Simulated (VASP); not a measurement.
A run of VASP 6.6.1 is set up as follows.

The input INCAR:

```
ALGO = Normal ; EDIFF = 1E-6
ENCUT = 600 ; GGA = PE
GGA_COMPAT = F ; ISIF = 2
ISMEAR = 0 ; LASPH = T
LCHARG = F ; LREAL = F
LWAVE = F ; NBANDS = 16
NELM = 120 ; PREC = Accurate
SIGMA = 0.01
```

KPOINTS

```
k-points
0
Gamma
  6 6 2
```

Contents of POSCAR:

```
MgO
1.0
    3.2882172536      0.0000000000      0.0000000000
   -1.6441086268      2.8476796748      0.0000000000
    0.0000000000      0.0000000000      5.0343661375
Mg O
2 2
Direct
    0.3333333333      0.6666666667     -0.0098385294
    0.6666666667      0.3333333333      0.4901614706
    0.3333333333      0.6666666667      0.3848385294
    0.6666666667      0.3333333333      0.8848385294
```

Potentials or basis: VASP PAW PBE potentials, release 64 (Mg, O).

The run is started by

```console
$ cat potpaw_PBE.64/Mg/POTCAR potpaw_PBE.64/O/POTCAR > POTCAR
$ mpirun -np 1 vasp_std > vasp.out
```

Q: Estimate the largest force.

A: 0.013 eV/Å.

Q: What does it give for the band gap on the k mesh?

A: 3.54 eV.

Q: Predict the pressure.

A: 3.3 GPa.

Forces on the atoms (eV/Å):
```
Mg   0.000  0.000 -0.013
Mg   0.000  0.000 -0.013
O    0.000  0.000  0.013
O    0.000  0.000  0.013
```

Caveat: the k points lie up to 0.62 Å⁻¹ apart.

The PBE single point behind this (4 atoms in its input) needed 23 s of wall time on one MPI rank of Intel Xeon 8259CL. The host was shared with other jobs.
